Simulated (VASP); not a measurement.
# SiO2: single point with r2SCAN

SiO2:

```
CELL_PARAMETERS angstrom
10.04164 0.00000 0.00000
-5.02082 8.69631 0.00000
0.00000 0.00000 11.01855
ATOMIC_POSITIONS crystal
Si 0.00000 0.23824 0.16667
Si 0.26176 0.26176 0.00000
Si 0.23824 0.00000 0.33333
Si 0.00000 0.23824 0.66667
Si 0.26176 0.26176 0.50000
Si 0.23824 0.00000 0.83333
Si 0.00000 0.73824 0.16667
Si 0.26176 0.76176 0.00000
Si 0.23824 0.50000 0.33333
Si 0.00000 0.73824 0.66667
Si 0.26176 0.76176 0.50000
Si 0.23824 0.50000 0.83333
Si 0.50000 0.23824 0.16667
Si 0.76176 0.26176 0.00000
Si 0.73824 0.00000 0.33333
Si 0.50000 0.23824 0.66667
Si 0.76176 0.26176 0.50000
Si 0.73824 0.00000 0.83333
Si 0.50000 0.73824 0.16667
Si 0.76176 0.76176 0.00000
Si 0.73824 0.50000 0.33333
Si 0.50000 0.73824 0.66667
Si 0.76176 0.76176 0.50000
Si 0.73824 0.50000 0.83333
O 0.07929 0.37207 0.26943
O 0.29278 0.42071 0.43609
O 0.12793 0.20722 0.10276
O 0.20722 0.12793 0.39724
O 0.42071 0.29278 0.06391
O 0.37207 0.07929 0.23057
O 0.07929 0.37207 0.76943
O 0.29278 0.42071 0.93609
O 0.12793 0.20722 0.60276
O 0.20722 0.12793 0.89724
O 0.42071 0.29278 0.56391
O 0.37207 0.07929 0.73057
O 0.07929 0.87207 0.26943
O 0.29278 0.92071 0.43609
O 0.12793 0.70722 0.10276
O 0.20722 0.62793 0.39724
O 0.42071 0.79278 0.06391
O 0.37207 0.57929 0.23057
O 0.07929 0.87207 0.76943
O 0.29278 0.92071 0.93609
O 0.12793 0.70722 0.60276
O 0.20722 0.62793 0.89724
O 0.42071 0.79278 0.56391
O 0.37207 0.57929 0.73057
O 0.57929 0.37207 0.26943
O 0.79278 0.42071 0.43609
O 0.62793 0.20722 0.10276
O 0.70722 0.12793 0.39724
O 0.92071 0.29278 0.06391
O 0.87207 0.07929 0.23057
O 0.57929 0.37207 0.76943
O 0.79278 0.42071 0.93609
O 0.62793 0.20722 0.60276
O 0.70722 0.12793 0.89724
O 0.92071 0.29278 0.56391
O 0.87207 0.07929 0.73057
O 0.57929 0.87207 0.26943
O 0.79278 0.92071 0.43609
O 0.62793 0.70722 0.10276
O 0.70722 0.62793 0.39724
O 0.92071 0.79278 0.06391
O 0.87207 0.57929 0.23057
O 0.57929 0.87207 0.76943
O 0.79278 0.92071 0.93609
O 0.62793 0.70722 0.60276
O 0.70722 0.62793 0.89724
O 0.92071 0.79278 0.56391
O 0.87207 0.57929 0.73057
```

| Item | Value |
| --- | --- |
| Program | VASP 6.6.1 |
| Task | single point |
| Functional | r2SCAN |
| Potentials or basis | VASP PAW PBE potentials, release 64 (Si, O) |
| Cutoff | 660 eV |
| k mesh | 1 × 1 × 1 |
| Occupations | gaussian, width 0.01 eV |
| Spin | no spin polarisation |

The pressure is -5.4 GPa and the largest force is 0.272 eV/Å. The band gap on the k mesh is 6.34 eV.

Forces in eV/Å, atoms in the order of the input:
```
Si   0.015 -0.026  0.000
Si   0.015  0.026  0.000
Si  -0.030  0.000  0.000
Si   0.015 -0.026  0.000
Si   0.015  0.026  0.000
Si  -0.030  0.000  0.000
Si   0.015 -0.026  0.000
Si   0.015  0.026  0.000
Si  -0.030  0.000  0.000
Si   0.015 -0.026  0.000
Si   0.015  0.026  0.000
Si  -0.030  0.000  0.000
Si   0.015 -0.026  0.000
Si   0.015  0.026  0.000
Si  -0.030  0.000  0.000
Si   0.015 -0.026  0.000
Si   0.015  0.026  0.000
Si  -0.030  0.000  0.000
Si   0.015 -0.026  0.000
Si   0.015  0.026  0.000
Si  -0.030  0.000  0.000
Si   0.015 -0.026  0.000
Si   0.015  0.026  0.000
Si  -0.030  0.000  0.000
O    0.244 -0.037 -0.115
O   -0.154 -0.193 -0.115
O   -0.090  0.230 -0.115
O    0.244  0.037  0.115
O   -0.090 -0.230  0.115
O   -0.154  0.193  0.115
O    0.244 -0.037 -0.115
O   -0.154 -0.193 -0.115
O   -0.090  0.230 -0.115
O    0.244  0.037  0.115
O   -0.090 -0.230  0.115
O   -0.154  0.193  0.115
O    0.244 -0.037 -0.115
O   -0.154 -0.193 -0.115
O   -0.090  0.230 -0.115
O    0.244  0.037  0.115
O   -0.090 -0.230  0.115
O   -0.154  0.193  0.115
O    0.244 -0.037 -0.115
O   -0.154 -0.193 -0.115
O   -0.090  0.230 -0.115
O    0.244  0.037  0.115
O   -0.090 -0.230  0.115
O   -0.154  0.193  0.115
O    0.244 -0.037 -0.115
O   -0.154 -0.193 -0.115
O   -0.090  0.230 -0.115
O    0.244  0.037  0.115
O   -0.090 -0.230  0.115
O   -0.154  0.193  0.115
O    0.244 -0.037 -0.115
O   -0.154 -0.193 -0.115
O   -0.090  0.230 -0.115
O    0.244  0.037  0.115
O   -0.090 -0.230  0.115
O   -0.154  0.193  0.115
O    0.244 -0.037 -0.115
O   -0.154 -0.193 -0.115
O   -0.090  0.230 -0.115
O    0.244  0.037  0.115
O   -0.090 -0.230  0.115
O   -0.154  0.193  0.115
O    0.244 -0.037 -0.115
O   -0.154 -0.193 -0.115
O   -0.090  0.230 -0.115
O    0.244  0.037  0.115
O   -0.090 -0.230  0.115
O   -0.154  0.193  0.115
```

Stress tensor (GPa, compression positive):
```
-5.44  0.00  0.00
 0.00 -5.44  0.00
 0.00  0.00 -5.35
```

Levels at points of the mesh, in eV from the valence-band top:
```csv
k point,band 189,band 190,band 191,band 192,band 193,band 194,band 195,band 196
"(0.00, 0.00, 0.00)",-0.11,0.00,0.00,0.00,6.34,8.28,8.28,8.59
```

It took 54 min on 1 thread of AMD EPYC 7R13 (shared host), peak memory 1.4 GiB.

Caveat: the k points lie up to 0.72 Å⁻¹ apart; the PAW data sets were made with another functional, which shifts forces and pressure a little. A k mesh can miss the band edges.
